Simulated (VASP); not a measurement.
Set up this calculation in VASP 6.6.1, as the native input.

| Item | Value |
| --- | --- |
| Task | single point |
| Functional | PBE |
| Potentials or basis | VASP PAW PBE potentials, release 64 (Ag) |
| Cutoff | 520 eV |
| k mesh | 4 × 4 × 4 |
| Occupations | gaussian, width 0.1 eV |
| Spin | no spin polarisation |
| Dipole correction | no |
| Further INCAR settings | ALGO = Normal; EDIFF = 1e-06; NBANDS = 60; ISYM = 0 |

The structure of Ag lies in POSCAR:

```
Ag
1.0
    4.9815031639     -0.6940758876      0.3587653914
   -0.7140145355      6.5251668394     -0.3172464123
    0.3749421281     -0.3845957438      5.0528694602
Ag
9
Direct
    0.0720956106      0.4535405571      0.5724513242
    0.5165556361      0.2313185949      0.4613200648
    0.4054565156      0.7868881960      0.2391425999
    0.7387833755      0.1202278904      0.9057969682
    0.1832460535      0.8980036062      0.7947429984
    0.8498791034      0.5646356972      0.1279919695
    0.2943220468      0.3424253851      0.0168644606
    0.9610329216      0.0091190644      0.3502596247
    0.6276727063      0.6757651176      0.6835561959
```

One way to write it, as run:

INCAR

```
PREC = Accurate
ENCUT = 520
EDIFF = 1E-6
ISMEAR = 0
SIGMA = 0.1
LREAL = F
LASPH = T
NELM = 100
ALGO = Normal
ISIF = 2
LWAVE = F
LCHARG = F
GGA = PE
NBANDS = 60
ISYM = 0
```

KPOINTS

```
Automatic mesh
0
Gamma
  4 4 4
```

Potentials or basis: VASP PAW PBE potentials, release 64 (Ag).

Command:

```sh
$ cat potpaw_PBE.64/Ag/POTCAR > POTCAR
$ mpirun -np 1 vasp_std > vasp.out
```

It gave:

- Pressure: -0.1 GPa
- Band gap on the k mesh: zero (an odd number of electrons rules out a gap without spin polarisation)

Wall time 100 s on 1 thread of Intel(R) Xeon(R) 6975P-C (Granite Rapids), with other jobs on the host, peak memory 0.39 GiB.
